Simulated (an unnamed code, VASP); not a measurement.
## One calculation of ZrF2, two programs

```
Zr F
1.0
     3.20662    0.00000    0.00000
    -1.60331    2.77702    0.00000
     0.00000    0.00000    5.39388
Zr F
1 2
Direct
  0.33333 0.66667 0.19497
  0.00000 0.00000 0.94814
  0.33333 0.66667 0.54605
```

Alike in both runs: task relaxation of cell and atoms; functional PBE; dispersion D3(BJ); k mesh 12 × 12 × 8; occupations gaussian, width 0.02 eV; no spin polarisation.

|  | VASP | unnamed code |
| --- | --- | --- |
| version | VASP 6.6.1 | unnamed code |
| potentials or method | VASP PAW PBE potentials, release 64 (Zr_sv, F), cutoff 600 eV | scalar-relativistic, plane waves, PAW |
| valence electrons in the cell | 26 | 26 |

VASP gave:

```
gap on the k mesh at the Fermi level, each at its own relaxed structure (eV) : 0.33
relaxed volume (Å³/atom)                                                     : 15.91
relaxed cell length with the largest relative difference (Å)                 : 5.377
```

Q: Estimate the unnamed code's values.

A: gap on the k mesh at the Fermi level, each at its own relaxed structure (eV): 0.33; relaxed volume (Å³/atom): 16.05; relaxed cell length with the largest relative difference (Å): 5.424.

Time and hardware:

- unnamed code: 52 s of wall time on 1 thread of an Arm Neoverse V1, started by `dft run input.yaml --threads 1 --pin off --max-ram 2048MiB --backend cpu --events-out ev --progress --plain --runs-dir out`.

Each time is that of a single run on a host shared with other jobs, which can slow it. The unnamed code's time covers its whole relaxation, of 4 steps. The unnamed code was a development build.
